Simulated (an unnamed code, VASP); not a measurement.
La2Zr3O in VASP and in the unnamed code

```xyz
6
Lattice="5.4414 0.0000 0.0000 -2.7207 4.7124 0.0000 0.0000 0.0000 6.2569" Properties=species:S:1:pos:R:3 pbc="T T T"
La    0.0000    3.1416    3.1284
La    2.7207    1.5708    3.1284
Zr    2.7207    0.0000    0.0000
Zr   -1.3604    2.3562    0.0000
Zr    1.3604    2.3562    0.0000
O     0.0000    0.0000    0.0000
```

Alike in both runs: functional PBE; k mesh 12 × 12 × 6; occupations gaussian, width 0.1 eV; no spin polarisation.

The unnamed code relaxed the structure, and its values are those at the end. VASP's run is a single point on that final structure, the one shown.

```csv
,VASP,unnamed code
version,VASP 6.6.1,unnamed code
potentials or method,"VASP PAW PBE potentials, release 64 (La, Zr_sv, O)","scalar-relativistic, plane waves, PAW"
plane-wave cutoff (eV),520,420
valence electrons in the cell,64,64
```

|  | VASP | unnamed code | unnamed code less VASP |
| --- | --- | --- | --- |
| gap on the k mesh at the Fermi level (eV) | none | none | - |
| pressure (GPa) | 0.0 | 0.0 | -0.03 |

A gap of «none» marks a metal or a gap that the smearing closes. The functional is the same, so the differences come from potentials, cutoffs and numerics.

Neither program's run includes spin-orbit coupling.

How long it took:

- unnamed code: 57 s of wall time on 1 thread of an AMD EPYC 9R45 (Zen 5), started by `dft run input.yaml --threads 1 --pin off --max-ram 2560MiB --backend cpu --events-out ev --progress --plain --runs-dir out`.

Each time is that of a single run on a shared host, so it is rough. The unnamed code's time covers its whole relaxation, of 5 steps. The unnamed code was a development build. These times show the scale of the cost.
